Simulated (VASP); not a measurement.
# KI (Fm-3m) in VASP: single point with HSE06

Aim: the single point of KI with HSE06.

All numbers are computed with VASP 6.6.1; they aren't measurements. Logs are shortened: lines on timing, memory, paths and dates and some standing lists are left out, and cuts for length are marked.

### 1 The cell of the first run

Symmetry: Fm-3m, No. 225, cubic system. Conventional cell: a = 7.089 Å, b = 7.089 Å, c = 7.089 Å, α = 90.00°, β = 90.00°, γ = 90.00°. K (site symmetry m-3m) has 6 I at 3.54 Å within 4.7 Å. I (site symmetry m-3m) has 6 K at 3.54 Å within 4.7 Å.

### 2 Single point, HSE06, non-collinear spin, zero start, spin-orbit coupling

The input, POSCAR:

```
KI
1.0
    0.0000000000      3.5444850600      3.5444850600
    3.5444850600      0.0000000000      3.5444850600
    3.5444850600      3.5444850600      0.0000000000
K I
1 1
Direct
    0.0000000000      0.0000000000      0.0000000000
    0.5000000000      0.5000000000      0.5000000000
```

The input, INCAR.step1:

```
PREC = Accurate
ENCUT = 400
EDIFF = 1E-5
ISMEAR = 0
SIGMA = 0.01
LREAL = False
LASPH = True
NELM = 200
ALGO = Normal
ISIF = 2
LWAVE = True
LCHARG = False
MAGMOM = 0 0 0 0 0 0
LORBIT = 11
LSORBIT = True
GGA_COMPAT = False
LORBMOM = True
GGA = PE
NBANDS = 28
```

The input, INCAR.step2:

```
PREC = Accurate
ENCUT = 400
EDIFF = 1E-6
ISMEAR = 0
SIGMA = 0.01
LREAL = False
LASPH = True
NELM = 200
ALGO = Normal
ISIF = 2
LWAVE = False
LCHARG = False
MAGMOM = 0 0 0 0 0 0
LORBIT = 11
LSORBIT = True
GGA_COMPAT = False
LORBMOM = True
GGA = PE
LHFCALC = True
HFSCREEN = 0.2079
PRECFOCK = Normal
ISTART = 1
NBANDS = 28
```

The input, KPOINTS:

```
Automatic mesh
0
Gamma
  4 4 4
```

Potentials or basis: VASP PAW PBE potentials, release 64 (K_sv, I).

On the command line:

```sh
$ cat potpaw_PBE.64/K_sv/POTCAR potpaw_PBE.64/I/POTCAR > POTCAR
$ cp INCAR.step1 INCAR
$ mpirun -np 1 vasp_ncl > vasp.out
$ cp INCAR.step2 INCAR
$ mpirun -np 1 vasp_ncl > vasp.out
```

OUTCAR:

```text
PREC = Accurate
   ENCUT = 400
   EDIFF = 1E-6
   ISMEAR = 0
   LREAL = False
   LASPH = True
   NELM = 200
   ISIF = 2
   LORBIT = 11
   LSORBIT = True
   GGA = PE
   LHFCALC = True
   HFSCREEN = 0.2079
   PRECFOCK = Normal
   ISTART = 1

 ion  position               nearest neighbor table
   1  0.000  0.000  0.000-   2 3.54   2 3.54   2 3.54   2 3.54   2 3.54   2 3.54
   2  0.500  0.500  0.500-   1 3.54   1 3.54   1 3.54   1 3.54   1 3.54   1 3.54

  LATTYP: Found a face centered cubic cell.
 ALAT       =     7.0889701200

  Lattice vectors:

 A1 = (   0.0000000000,   3.5444850600,   3.5444850600)
 A2 = (   3.5444850600,   0.0000000000,   3.5444850600)
 A3 = (   3.5444850600,   3.5444850600,   0.0000000000)

Analysis of symmetry for initial positions (statically):
=====================================================================
 Subroutine PRICEL returns:
 Original cell was already a primitive cell.

 Routine SETGRP: Setting up the symmetry group for a
 face centered cubic supercell.

 Subroutine GETGRP returns: Found 48 space group operations
 (whereof 48 operations were pure point group operations)
 out of a pool of 48 trial point group operations.

The static configuration has the point symmetry O_h .

Analysis of symmetry for dynamics (positions and initial velocities):
=====================================================================
 Subroutine PRICEL returns:
 Original cell was already a primitive cell.

 Routine SETGRP: Setting up the symmetry group for a
 face centered cubic supercell.

 Subroutine GETGRP returns: Found 48 space group operations
 (whereof 48 operations were pure point group operations)
 out of a pool of 48 trial point group operations.

The dynamic configuration has the point symmetry O_h .

Analysis of structural, dynamic, and magnetic symmetry:
=====================================================================
 Subroutine PRICEL returns:
 Original cell was already a primitive cell.

 Routine SETGRP: Setting up the symmetry group for a
 face centered cubic supercell.

 Subroutine GETGRP returns: Found 48 space group operations
 (whereof 48 operations were pure point group operations)
 out of a pool of 48 trial point group operations.

The overall configuration has the point symmetry O_h .

 Subroutine INISYM returns: Found 48 space group operations
 (whereof 48 operations are pure point group operations),
 and found     1 'primitive' translations

----------------------------------------------------------------------------------------

                                     Primitive cell

  volume of cell :      89.0614

  direct lattice vectors                    reciprocal lattice vectors
     0.000000000  3.544485060  3.544485060    -0.141064214  0.141064214  0.141064214
     3.544485060  0.000000000  3.544485060     0.141064214 -0.141064214  0.141064214
     3.544485060  3.544485060  0.000000000     0.141064214  0.141064214 -0.141064214

  length of vectors
     5.012658843  5.012658843  5.012658843     0.244330386  0.244330386  0.244330386

  position of ions in fractional coordinates (direct lattice)
     0.000000000  0.000000000  0.000000000
     0.500000000  0.500000000  0.500000000

  ion indices of the primitive-cell ions
   primitive index   ion index
                 1           1
                 2           2

----------------------------------------------------------------------------------------

 KPOINTS: Automatic mesh

Automatic generation of k-mesh.
 Grid dimensions read from file:
 generate k-points for:    4    4    4

 Generating k-lattice:

  Cartesian coordinates                     Fractional coordinates (reciprocal lattice)
    -0.035266054  0.035266054  0.035266054     0.250000000  0.000000000  0.000000000
     0.035266054 -0.035266054  0.035266054     0.000000000  0.250000000  0.000000000
     0.035266054  0.035266054 -0.035266054     0.000000000  0.000000000  0.250000000

  Length of vectors
     0.061082597  0.061082597  0.061082597

  Shift w.r.t. Gamma in fractional coordinates (k-lattice)
     0.000000000  0.000000000  0.000000000

 Subroutine IBZKPT returns following result:
 ===========================================

 Found      8 irreducible k-points:

 Following reciprocal coordinates:
            Coordinates               Weight
  0.000000  0.000000  0.000000      1.000000
  0.250000  0.000000  0.000000      8.000000
  0.500000  0.000000  0.000000      4.000000
  0.250000  0.250000  0.000000      6.000000
  0.500000  0.250000  0.000000     24.000000
 -0.250000  0.250000  0.000000     12.000000
  0.500000  0.500000  0.000000      3.000000
[... 38 lines left out ...]
     AMIX     =   0.40;   BMIX     =  1.00
     AMIX_MAG =   1.60;   BMIX_MAG =  1.00
  volume/ion in A,a.u.               =      44.53       300.51
  Fermi-wavevector in a.u.,A,eV,Ry     =   0.923744  1.745623 11.609894  0.853303
  Thomas-Fermi vector in A             =   2.049414
   LORBIT       =     11    0 simple, 1 ext, 2 COOP (PROOUT), +10 PAW based schemes
   GGA     = PE    functional components
   LHFCALC =     T    Hartree Fock is set to
   PRECFOCK=normal    Normal, Fast or Accurate (Low or Medium for compatibility)
   ENCUT4O =  -1.0   cutoff for four orbital integrals eV
   NKREDX  =     1    reduce k-point grid by
   NKREDY  =     1    reduce k-point grid by
   NKREDZ  =     1    reduce k-point grid by
   AEXX    =    0.2500 exact exchange contribution
   HFSCREEN=    0.2079 screening length (either q_TF or 0.3 A-1)
   HFSCREENC=   0.2079 screening length for correlation (either q_TF or 0.3 A-1)
   ENCUTFOCK=  -1.0 apply spherical cutoff to Coloumb kernel
   IVDW    =     0    specifies the selected vdW correction
   LEPSILON=     F    determine dielectric tensor
   LRPA    =     F    only Hartree local field effects (RPA)
 Gauss-broadening in eV      SIGMA  =   0.01
  energy-cutoff  :      400.00
  volume of cell :       89.06
 maximum number of plane-waves:      3278
 NGX is ok and might be reduce to    36

 number of electron      16.0000001 magnetization      -0.0000000     -0.0000000     -0.0000000

 number of electron      16.0000001 magnetization       0.0000000      0.0000000      0.0000000

 Free energy of the ion-electron system (eV)
  ---------------------------------------------------
  ext. energy  EPLUGINS =         0.00000000
  ---------------------------------------------------
  free energy    TOTEN  =        -6.52264120 eV

  energy without entropy =       -6.52264120  energy(sigma->0) =       -6.52264120

 E-fermi :  -0.8058     XC(G=0):  -6.0146

 val. band max:       -0.8689563349   @ k =   0.0000   0.0000   0.0000
 cond. band min:       3.7297688195   @ k =   0.0000   0.0000   0.0000
 fundamental gap:      4.5987251543
 Fermi energy:        -0.8058275869

 k-point     1 :       0.0000    0.0000    0.0000
  band No.  band energies     occupation
      1     -32.0389      1.00000
      2     -32.0389      1.00000
      3     -14.3568      1.00000
      4     -14.3568      1.00000
      5     -14.0780      1.00000
      6     -14.0780      1.00000
[... 237 lines left out ...]
     27      10.0023      0.00000
     28      10.0023      0.00000

------------------------ aborting loop because EDIFF is reached ----------------------------------------

  FORCE on cell =-STRESS in cart. coord.  units (eV):
  Direction    XX          YY          ZZ          XY          YZ          ZX
  --------------------------------------------------------------------------------------
  -------------------------------------------------------------------------------------
  Total        0.1726830      0.1726830      0.1726830      0.0000000      0.0000000      0.0000000
  in kB        3.1064948      3.1064948      3.1064948      0.0000000      0.0000000      0.0000000
  external PRESSURE =       3.1064948 kB  Pullay stress =       0.0000000 kB

 VOLUME and BASIS-vectors are now :
 -----------------------------------------------------------------------------
  energy-cutoff  :      400.00
  volume of cell :       89.06
      direct lattice vectors                 reciprocal lattice vectors
     0.000000000  3.544485060  3.544485060    -0.141064214  0.141064214  0.141064214
     3.544485060  0.000000000  3.544485060     0.141064214 -0.141064214  0.141064214
     3.544485060  3.544485060  0.000000000     0.141064214  0.141064214 -0.141064214

 POSITION                                       TOTAL-FORCE (eV/Angst)
 -----------------------------------------------------------------------------------
      0.00000      0.00000      0.00000        -0.000000     -0.000000      0.000000
      3.54449      3.54449      3.54449         0.000000      0.000000      0.000000
 -----------------------------------------------------------------------------------
    total drift:                               -0.000000     -0.000000     -0.000000

  FREE ENERGIE OF THE ION-ELECTRON SYSTEM (eV)
  ---------------------------------------------------
  free  energy   TOTEN  =        -6.5226412047 eV

  energy  without entropy=       -6.5226412047  energy(sigma->0) =       -6.52264120

 orbital moment (x)

 # of ion     p       d       tot
 ----------------------------------------
  1         0.000   0.000   0.000
  2        -0.000  -0.000  -0.000
 ----------------------------------------
            0.000  -0.000   0.000

 orbital moment (y)

 # of ion     p       d       tot
 ----------------------------------------
  1         0.000   0.000   0.000
  2        -0.000  -0.000  -0.000
 ----------------------------------------
            0.000   0.000   0.000

 orbital moment (z)

 # of ion     p       d       tot
 ----------------------------------------
  1         0.000   0.000   0.000
  2        -0.000  -0.000  -0.000
 ----------------------------------------
            0.000   0.000   0.000

 Spin-Orbit-Coupling matrix elements

 Ion:    1  E_soc:     -0.0080174
 l=   1
     0.0000000    -0.0013347    -0.0013347
    -0.0013347     0.0000000    -0.0013347
    -0.0013347    -0.0013347     0.0000000
 l=   2
     0.0000000     0.0000002     0.0000000     0.0000002    -0.0000017
     0.0000002     0.0000000    -0.0000012     0.0000002    -0.0000004
     0.0000000    -0.0000012     0.0000000    -0.0000012     0.0000000
     0.0000002     0.0000002    -0.0000012     0.0000000    -0.0000004
    -0.0000017    -0.0000004     0.0000000    -0.0000004     0.0000000
 l=   3
     0.0000000     0.0000000     0.0000000     0.0000000     0.0000000     0.0000000     0.0000000
     0.0000000     0.0000000     0.0000000     0.0000000     0.0000000     0.0000000     0.0000000
     0.0000000     0.0000000     0.0000000     0.0000000     0.0000000     0.0000000     0.0000000
     0.0000000     0.0000000     0.0000000     0.0000000     0.0000000     0.0000000     0.0000000
     0.0000000     0.0000000     0.0000000     0.0000000     0.0000000     0.0000000     0.0000000
     0.0000000     0.0000000     0.0000000     0.0000000     0.0000000     0.0000000     0.0000000
     0.0000000     0.0000000     0.0000000     0.0000000     0.0000000     0.0000000     0.0000000

 Ion:    2  E_soc:     -0.2365254
 l=   1
     0.0000000    -0.0394186    -0.0394186
    -0.0394186     0.0000000    -0.0394186
    -0.0394186    -0.0394186     0.0000000
 l=   2
     0.0000000    -0.0000006     0.0000000    -0.0000006    -0.0000016
    -0.0000006     0.0000000    -0.0000012    -0.0000006    -0.0000004
     0.0000000    -0.0000012     0.0000000    -0.0000012     0.0000000
    -0.0000006    -0.0000006    -0.0000012     0.0000000    -0.0000004
    -0.0000016    -0.0000004     0.0000000    -0.0000004     0.0000000
 l=   3
     0.0000000     0.0000000     0.0000000     0.0000000     0.0000000     0.0000000     0.0000000
     0.0000000     0.0000000     0.0000000     0.0000000     0.0000000     0.0000000     0.0000000
     0.0000000     0.0000000     0.0000000     0.0000000     0.0000000     0.0000000     0.0000000
     0.0000000     0.0000000     0.0000000     0.0000000     0.0000000     0.0000000     0.0000000
     0.0000000     0.0000000     0.0000000     0.0000000     0.0000000     0.0000000     0.0000000
     0.0000000     0.0000000     0.0000000     0.0000000     0.0000000     0.0000000     0.0000000
     0.0000000     0.0000000     0.0000000     0.0000000     0.0000000     0.0000000     0.0000000

 total charge

# of ion       s       p       d       tot
------------------------------------------
    1        1.958   5.622   0.018   7.598
    2        1.491   2.939   0.001   4.430
--------------------------------------------------
tot          3.448   8.561   0.019  12.028

 magnetization (x)

# of ion       s       p       d       tot
------------------------------------------
    1        0.000   0.000   0.000   0.000
    2        0.000   0.000   0.000   0.000
--------------------------------------------------
tot          0.000   0.000   0.000   0.000

 magnetization (y)

# of ion       s       p       d       tot
------------------------------------------
    1        0.000   0.000   0.000   0.000
    2       -0.000  -0.000   0.000  -0.000
--------------------------------------------------
tot         -0.000   0.000   0.000  -0.000

 magnetization (z)

# of ion       s       p       d       tot
------------------------------------------
    1        0.000   0.000   0.000   0.000
    2       -0.000  -0.000   0.000  -0.000
--------------------------------------------------
tot         -0.000   0.000   0.000  -0.000
```

It took 38 min on 1 thread of Intel Xeon Platinum 8259CL at 2.50GHz (Skylake/Cascade Lake), shared host; peak memory 0.51 GiB.

What came out:

| Property | Result |
| --- | --- |
| Free energy | -6.5226 eV |
| Pressure | 0.3 GPa |
| Net moment | 0.00 μB per cell |
| Valence electrons inside the program's atomic spheres | K 7.60; I 4.43 |

Moments on the atoms (μB; x, y, z):
```
K   0.00 0.00 0.00
I   0.00 0.00 0.00
```

Caveat: the k points lie up to 0.38 Å⁻¹ apart; the PAW data sets were made with another functional, which shifts forces and pressure a little.
